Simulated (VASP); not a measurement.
The system is TiO2.

```
CELL_PARAMETERS angstrom
4.59000 0.00000 0.00000
0.00000 4.59000 0.00000
0.00000 0.00000 2.96000
ATOMIC_POSITIONS crystal
O 0.32700 0.32700 0.00000
O 0.17300 0.82700 0.50000
O 0.67300 0.67300 0.00000
O 0.82700 0.17300 0.50000
Ti 0.00000 0.00000 0.00000
Ti 0.50000 0.50000 0.50000
```

Base run:

| Property | Result |
| --- | --- |
| Program | VASP 6.6.1 |
| Functional | PBE |
| Potentials or basis | VASP PAW PBE potentials, release 64 (O, Ti_sv) |
| Cutoff | 600 eV |
| k mesh | 5 × 5 × 8 |
| Occupations | gaussian, width 0.02 eV |
| Spin | collinear spin |
| Starting moments | [0.0, 0.0, 0.0, 0.0, 2.0, 2.0] μB |
| Fixed moment | 4 μB |
| Hubbard terms | Ti d U = 2.8 eV |

Its results: pressure 54.1 GPa; net moment 4.00 μB per cell; largest force 4.783 eV/Å.

Question: The run is repeated on the same cell with these changes: fixed moment from 4 μB to none; moments at the start from [0.0, 0.0, 0.0, 0.0, 2.0, 2.0] to [0.0, 0.0, 0.0, 0.0, 0.1, 0.1]. What comes out?

Answer: Pressure 26.1 GPa; net moment 0.00 μB per cell; largest force 4.284 eV/Å.

Caveats: forces of over 1 eV/Å act on the atoms, so gaps and moduli don't describe the material at rest; the stress differs along the axes, from 35 to 92 GPa (at least some runs); the total moment is fixed, so each spin has its own Fermi level and the state may be an excited one (at least some runs); the stress differs along the axes, from 21 to 36 GPa (at least some runs).

Time and hardware: of two timed runs behind this (PBE+U single point; inputs of 6 atoms), the shorter took 3.5 min of wall time and the longer 5.5 min, on one MPI rank of virtual AMD Turin. Launch command: `mpirun -np 1 vasp_std > vasp.out`. The hosts were shared with other jobs, which can slow a run.
